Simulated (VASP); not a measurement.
Ba2C, 3 atoms in the cell. The structure is tetragonal, space group I4/mmm (No. 139). The conventional cell has a = 4.841 Å, b = 4.841 Å, c = 7.050 Å, α = 90.00°, β = 90.00°, γ = 90.00°. C (site symmetry 4/mmm) has 8 Ba at 2.99 Å within 3.9 Å. Ba (site symmetry -4m2) has 4 C at 2.99 Å and 6 Ba at 3.42 to 3.53 Å within 3.9 Å.  This cell differs from its parent crystal: epitaxial xy strain -2.4%.

| Item | Value |
| --- | --- |
| Program | VASP 6.6.1 |
| Task | single point |
| Functional | HSE06 |
| Potentials or basis | VASP PAW PBE potentials, release 64 (C, Ba_sv) |
| Cutoff | 520 eV |
| k mesh | 4 × 4 × 4 |
| Occupations | fermi-dirac, width 0.02 eV |
| Spin | no spin polarisation |
| Dipole correction | no |
| Grid for exact exchange (PRECFOCK) | Normal |
| Further INCAR settings | ALGO = Normal; EDIFF = 1e-06; NBANDS = 19 |
| Share of exact exchange | 0.25 |
| Screening parameter | 0.2079 1/Å |

Potentials or basis: VASP PAW PBE potentials, release 64 (C, Ba_sv).

Launch:

```console
$ cat potpaw_PBE.64/C/POTCAR potpaw_PBE.64/Ba_sv/POTCAR > POTCAR
$ cp INCAR.step1 INCAR
$ mpirun -np 1 vasp_std > vasp.out
$ cp INCAR.step2 INCAR
$ mpirun -np 1 vasp_std > vasp.out
```

Hardware: 1 thread of AMD EPYC 9R45 96-Core Processor (Zen 5), on a shared host.

How long does it take, and how much memory?

It took 20 min on 1 thread of AMD EPYC 9R45 96-Core Processor (Zen 5) (shared host), peak memory 0.32 GiB. Counts: k points 13.
